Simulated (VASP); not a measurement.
# Ag (I4/mmm) in VASP: a series of runs

Runs on Ag. Level: PBEsol. Tasks: single point.

All numbers are computed with VASP 6.6.1; they aren't measurements. Logs are shortened: lines on timing, memory, paths and dates and some standing lists are left out, and cuts for length are marked.

**1. The cell of the first run**

It takes space group I4/mmm (No. 139, tetragonal). The conventional cell has a = 2.889 Å, b = 2.889 Å, c = 4.209 Å, α = 90.00°, β = 90.00°, γ = 90.00°. Within 3.8 Å of Ag (site symmetry 4/mmm) lie 12 Ag at 2.89 to 2.93 Å.

**2. Single point, PBEsol**

Contents of INCAR:

```
SYSTEM = Ag
PREC = Accurate ; ENCUT = 500
EDIFF = 1E-6 ; ISMEAR = -1
SIGMA = 0.15 ; LREAL = .False.
LASPH = .True. ; NELM = 120
ALGO = Normal ; ISIF = 2
LWAVE = .False. ; LCHARG = .True.
GGA = PS ; LELF = .True.
LVHAR = .True. ; NBANDS = 12
GGA_COMPAT = .False.
```

Contents of KPOINTS:

```
Automatic mesh
0
Gamma
  20 20 20
  0 0 0
```

Contents of POSCAR:

```
Ag
1.0
    0.0000000000      2.0431000000      2.0431000000
    2.1043930000      0.0000000000      2.0431000000
    2.1043930000      2.0431000000      0.0000000000
Ag
1
Direct
    0.0000000000      0.0000000000      0.0000000000
```

Potentials or basis: VASP PAW PBE potentials, release 64 (Ag).

Run with:

```
$ cat potpaw_PBE.64/Ag/POTCAR > POTCAR
$ mpirun -np 1 vasp_std > vasp.out
```

OUTCAR:

```text
SYSTEM = Ag
   PREC = Accurate
   ENCUT = 500
   EDIFF = 1E-6
   ISMEAR = -1
   LREAL = .False.
   LASPH = .True.
   NELM = 120
   ISIF = 2
   GGA = PS

 ion  position               nearest neighbor table
   1  0.000  0.000  0.000-

  LATTYP: Found a body centered tetragonal cell.
 ALAT       =     2.8893797293
 C/A-ratio  =     1.4566399692

  Lattice vectors:

 A1 = (   2.1043930000,   0.0000000000,   2.0431000000)
 A2 = (   2.1043930000,   0.0000000000,  -2.0431000000)
 A3 = (  -2.1043930000,   2.0431000000,   0.0000000000)

Analysis of symmetry for initial positions (statically):
=====================================================================
 Subroutine PRICEL returns:
 Original cell was already a primitive cell.

 Routine SETGRP: Setting up the symmetry group for a
 body centered tetragonal supercell.

 Subroutine GETGRP returns: Found 16 space group operations
 (whereof 16 operations were pure point group operations)
 out of a pool of 16 trial point group operations.

The static configuration has the point symmetry D_4h.

Analysis of symmetry for dynamics (positions and initial velocities):
=====================================================================
 Subroutine PRICEL returns:
 Original cell was already a primitive cell.

 Routine SETGRP: Setting up the symmetry group for a
 body centered tetragonal supercell.

 Subroutine GETGRP returns: Found 16 space group operations
 (whereof 16 operations were pure point group operations)
 out of a pool of 16 trial point group operations.

The dynamic configuration has the point symmetry D_4h.

 Subroutine INISYM returns: Found 16 space group operations
 (whereof 16 operations are pure point group operations),
 and found     1 'primitive' translations

----------------------------------------------------------------------------------------

                                     Primitive cell

  volume of cell :      17.5686

  direct lattice vectors                    reciprocal lattice vectors
     0.000000000  2.043100000  2.043100000    -0.237598205  0.244726151  0.244726151
     2.104393000  0.000000000  2.043100000     0.237598205 -0.244726151  0.244726151
     2.104393000  2.043100000  0.000000000     0.237598205  0.244726151 -0.244726151

  length of vectors
     2.889379729  2.933040659  2.933040659     0.419803151  0.419803151  0.419803151

  position of ions in fractional coordinates (direct lattice)
     0.000000000  0.000000000  0.000000000

  ion indices of the primitive-cell ions
   primitive index   ion index
                 1           1

----------------------------------------------------------------------------------------

 KPOINTS: Automatic mesh

Automatic generation of k-mesh.
 Grid dimensions read from file:
 generate k-points for:   20   20   20

 Generating k-lattice:

  Cartesian coordinates                     Fractional coordinates (reciprocal lattice)
    -0.011879910  0.012236308  0.012236308     0.050000000 -0.000000000 -0.000000000
     0.011879910 -0.012236308  0.012236308     0.000000000  0.050000000  0.000000000
     0.011879910  0.012236308 -0.012236308     0.000000000  0.000000000  0.050000000

  Length of vectors
     0.020990158  0.020990158  0.020990158

  Shift w.r.t. Gamma in fractional coordinates (k-lattice)
     0.000000000  0.000000000  0.000000000

 Subroutine IBZKPT returns following result:
 ===========================================

 Found    641 irreducible k-points:

 Following reciprocal coordinates:
            Coordinates               Weight
  0.000000  0.000000  0.000000      1.000000
  0.050000  0.000000  0.000000      8.000000
  0.100000  0.000000  0.000000      8.000000
  0.150000  0.000000  0.000000      8.000000
  0.200000  0.000000  0.000000      8.000000
  0.250000 -0.000000 -0.000000      8.000000
[... 16 lines left out ...]
 -0.400000  0.050000  0.000000     16.000000
 -0.350000  0.050000 -0.000000     16.000000
 [... further k-points ...]
   k-points           NKPTS =    641   k-points in BZ     NKDIM =    641   number of bands    NBANDS=     12
   number of dos      NEDOS =    301   number of ions     NIONS =      1
   total plane-waves  NPLWV =  13824
   dimension x,y,z NGX =    24 NGY =   24 NGZ =   24
   dimension x,y,z NGXF=    48 NGYF=   48 NGZF=   48
   ions per type =               1
   NGX,Y,Z   is equivalent  to a cutoff of  13.81, 13.60, 13.60 a.u.
   NGXF,Y,Z  is equivalent  to a cutoff of  27.62, 27.21, 27.21 a.u.
 SYSTEM =  Ag
   PREC   = accura    normal or accurate (medium, high low for compatibility)
   ISTART =      0    job   : 0-new  1-cont  2-samecut
   ICHARG =      2    charge: 1-file 2-atom 10-const
   ISPIN  =      1    spin polarized calculation?
   LNONCOLLINEAR =      F non collinear calculations
   LSORBIT =      F    spin-orbit coupling
   LASPH  =      T    aspherical Exc in radial PAW
   ENCUT  =  500.0 eV  36.75 Ry    6.06 a.u.   5.27  5.35  5.35*2*pi/ulx,y,z
   NELM   =    120;   NELMIN=  2; NELMDL= -5     # of ELM steps
   EDIFF  = 0.1E-05   stopping-criterion for ELM
   LREAL  =      F    real-space projection
   EDIFFG = 0.1E-04   stopping-criterion for IOM
   NSW    =      0    number of steps for IOM
   IBRION =     -1    ionic relax: 0-MD 1-quasi-New 2-CG
   NFREE  =      0    steps in history (QN), initial steepest desc. (CG)
   ISIF   =      2    stress and relaxation
   ISYM   =      2    0-nonsym 1-usesym 2-fastsym
   POTIM  = 0.5000    time-step for ionic-motion
   TEBEG  =    0.0;   TEEND  =   0.0 temperature during run
   PSTRESS=    0.0 pullay stress
   NELECT =      11.0000    total number of electrons
   NUPDOWN=      -1.0000    fix difference up-down
   EMIN   =  10.00;   EMAX   =-10.00  energy-range for DOS
   EFERMI =   0.00;   METHOD = LEGACY
   ISMEAR =    -1;   SIGMA  =   0.15  broadening in eV -4-tet -1-fermi 0-gaus
   EFERMI_NEDOS =   21; number of points for ismear=-14 and -15
   IALGO  =     38    algorithm
   IMIX   =      4    mixing-type and parameters
     AMIX     =   0.40;   BMIX     =  1.00
     AMIX_MAG =   1.60;   BMIX_MAG =  1.00
  volume/ion in A,a.u.               =      17.57       118.56
  Fermi-wavevector in a.u.,A,eV,Ry     =   1.400534  2.646626 26.687771  1.961496
  Thomas-Fermi vector in A             =   2.523485
   LORBIT       =      0    0 simple, 1 ext, 2 COOP (PROOUT), +10 PAW based schemes
   GGA     = PS    functional components
   LHFCALC =     F    Hartree Fock is set to
   AEXX    =    0.0000 exact exchange contribution
   IVDW    =     0    specifies the selected vdW correction
   LEPSILON=     F    determine dielectric tensor
   LRPA    =     F    only Hartree local field effects (RPA)
 non-spin polarized calculation
  energy-cutoff  :      500.00
  volume of cell :       17.57
 maximum number of plane-waves:       459
 NGX is ok and might be reduce to    24

 number of electron      10.9999997 magnetization

 Free energy of the ion-electron system (eV)
  ---------------------------------------------------
  ext. energy  EPLUGINS =         0.00000000
  ---------------------------------------------------
  free energy    TOTEN  =        -3.30191578 eV

  energy without entropy =       -3.28327234  energy(sigma->0) =       -3.29259406

 E-fermi :   7.8227     XC(G=0): -12.2343

 val. band max:        7.8219023057   @ k =  -0.3000   0.2000   0.1500
 cond. band min:       7.8297514944   @ k =   0.4500   0.4000   0.0500
 fundamental gap:      0.0078491887
 Fermi energy:         7.8227309522

 k-point     1 :       0.0000    0.0000    0.0000
  band No.  band energies     occupation
      1       0.2114      2.00000
      2       3.0387      2.00000
      3       3.2215      2.00000
      4       3.2215      2.00000
      5       4.0542      2.00000
      6       4.2426      2.00000
      7      23.7528      0.00000
      8      26.9043      0.00000
      9      27.2540      0.00000
     10      27.2540      0.00000
     11      31.8802      0.00000
     12      32.7159      0.00000

 k-point     2 :       0.0500    0.0000    0.0000
  band No.  band energies     occupation
      1       0.2881      2.00000
      2       3.0474      2.00000
      3       3.2163      2.00000
      4       3.2423      2.00000
      5       4.0481      2.00000
      6       4.2324      2.00000
      7      23.7640      0.00000
      8      26.4082      0.00000
      9      27.0728      0.00000
     10      27.2778      0.00000
     11      31.9431      0.00000
     12      32.6763      0.00000

 k-point     3 :       0.1000    0.0000    0.0000
  band No.  band energies     occupation
      1       0.5118      2.00000
      2       3.0526      2.00000
      3       3.2232      2.00000
      4       3.2989      2.00000
      5       4.0375      2.00000
      6       4.2080      2.00000
      7      23.5916      0.00000
      8      25.1631      0.00000
      9      27.1098      0.00000
     10      27.3354      0.00000
     11      31.1909      0.00000
     12      32.4362      0.00000

 k-point     4 :       0.1500    0.0000    0.0000
  band No.  band energies     occupation
      1       0.8581      2.00000
      2       3.0422      2.00000
      3       3.2621      2.00000
      4       3.3718      2.00000
      5       4.0461      2.00000
      6       4.1890      2.00000
      7      22.4228      0.00000
      8      24.6303      0.00000
      9      27.1611      0.00000
     10      27.3845      0.00000
     11      30.4483      0.00000
     12      31.7855      0.00000

 k-point     5 :       0.2000    0.0000    0.0000
  band No.  band energies     occupation
      1       1.2616      2.00000
      2       3.0961      2.00000
      3       3.2912      2.00000
      4       3.4266      2.00000
      5       4.1093      2.00000
      6       4.2089      2.00000
      7      20.6194      0.00000
      8      24.5089      0.00000
      9      27.1272      0.00000
     10      27.3594      0.00000
     11      30.0720      0.00000
     12      31.0750      0.00000
[... 228 lines left out ...]
      1       1.6629      2.00000
      2       3.0756      2.00000
      3       3.2161      2.00000
      4       4.7219      2.00000
      5       4.9348      2.00000
      6       7.6035      1.62360
      7      11.3343      0.00000
      8      22.8796      0.00000
      9      24.6965      0.00000
     10      25.2706      0.00000
     11      30.1454      0.00000
     12      30.8414      0.00000

 k-point    22 :      -0.4500    0.0500    0.0000
  band No.  band energies     occupation
      1       1.6686      2.00000
      2       3.0778      2.00000
      3       3.2226      2.00000
      4       4.7387      2.00000
      5       4.8871      2.00000
      6       7.4055      1.88334
      7      11.5826      0.00000
      8      22.9080      0.00000
      9      24.6803      0.00000
     10      25.3695      0.00000
     11      30.0557      0.00000
     12      30.8479      0.00000

 k-point    23 :      -0.4000    0.0500    0.0000
  band No.  band energies     occupation
      1       1.7016      2.00000
      2       3.1058      2.00000
      3       3.2559      2.00000
      4       4.6572      2.00000
      5       4.7653      2.00000
      6       6.4947      1.99971
      7      12.8272      0.00000
      8      23.0590      0.00000
      9      24.7551      0.00000
     10      25.8198      0.00000
     11      29.9295      0.00000
     12      30.7974      0.00000

 k-point    24 :      -0.3500    0.0500   -0.0000
  band No.  band energies     occupation
      1       1.7483      2.00000
      2       3.1556      2.00000
      3       3.3097      2.00000
      4       4.4476      2.00000
      5       4.5838      2.00000
      6       5.5336      2.00000
      7      14.4550      0.00000
      8      23.3070      0.00000
      9      24.9917      0.00000
     10      26.5135      0.00000
     11      29.7606      0.00000
     12      30.6172      0.00000

 [... further k-points ...]

------------------------ aborting loop because EDIFF is reached ----------------------------------------

  FORCE on cell =-STRESS in cart. coord.  units (eV):
  Direction    XX          YY          ZZ          XY          YZ          ZX
  --------------------------------------------------------------------------------------
  -------------------------------------------------------------------------------------
  Total       -0.6810482     -0.5617813     -0.5617813      0.0000000      0.0000000      0.0000000
  in kB      -62.1086831    -51.2320539    -51.2320539      0.0000000      0.0000000      0.0000000
  external PRESSURE =     -54.8575970 kB  Pullay stress =       0.0000000 kB

 VOLUME and BASIS-vectors are now :
 -----------------------------------------------------------------------------
  energy-cutoff  :      500.00
  volume of cell :       17.57
      direct lattice vectors                 reciprocal lattice vectors
     0.000000000  2.043100000  2.043100000    -0.237598205  0.244726151  0.244726151
     2.104393000  0.000000000  2.043100000     0.237598205 -0.244726151  0.244726151
     2.104393000  2.043100000  0.000000000     0.237598205  0.244726151 -0.244726151

 POSITION                                       TOTAL-FORCE (eV/Angst)
 -----------------------------------------------------------------------------------
      0.00000      0.00000      0.00000         0.000000      0.000000      0.000000
 -----------------------------------------------------------------------------------
    total drift:                               -0.000000      0.000000      0.000000

  FREE ENERGIE OF THE ION-ELECTRON SYSTEM (eV)
  ---------------------------------------------------
  free  energy   TOTEN  =        -3.3019157839 eV

  energy  without entropy=       -3.2832723426  energy(sigma->0) =       -3.29259406
```

Wall time 82 s (1 thread of Intel Xeon 8481C, shared host); peak memory 0.24 GiB.

What came out:

```
Free energy            : -3.3019 eV
Pressure               : -5.5 GPa
Band gap on the k mesh : zero (an odd number of electrons rules out a gap without spin polarisation)
```

Levels at points of the mesh, in eV from the Fermi level:
| k point | band 2 | band 3 | band 4 | band 5 | band 6 | band 7 | band 8 | band 9 | band 10 | band 11 |
| --- | --- | --- | --- | --- | --- | --- | --- | --- | --- | --- |
| (0.00, 0.00, 0.00) | -4.78 | -4.60 | -4.60 | -3.77 | -3.58 | 15.93 | 19.08 | 19.43 | 19.43 | 24.06 |
| (0.50, 0.00, 0.00) | -4.77 | -4.60 | -2.95 | -2.88 | -0.37 | 3.42 | 15.08 | 17.24 | 17.85 | 22.04 |
| (0.50, 0.50, 0.00) | -6.09 | -2.95 | -2.78 | -2.64 | 1.74 | 6.73 | 10.27 | 10.30 | 16.65 | 16.67 |
| (0.00, 0.50, 0.50) | -6.11 | -2.93 | -2.73 | -2.73 | 1.25 | 6.01 | 10.80 | 10.80 | 17.13 | 17.18 |

Caveat: the cell stands under tension; the PAW data sets were made with another functional, which shifts forces and pressure a little.

(Part 1 of 2 ends here.)
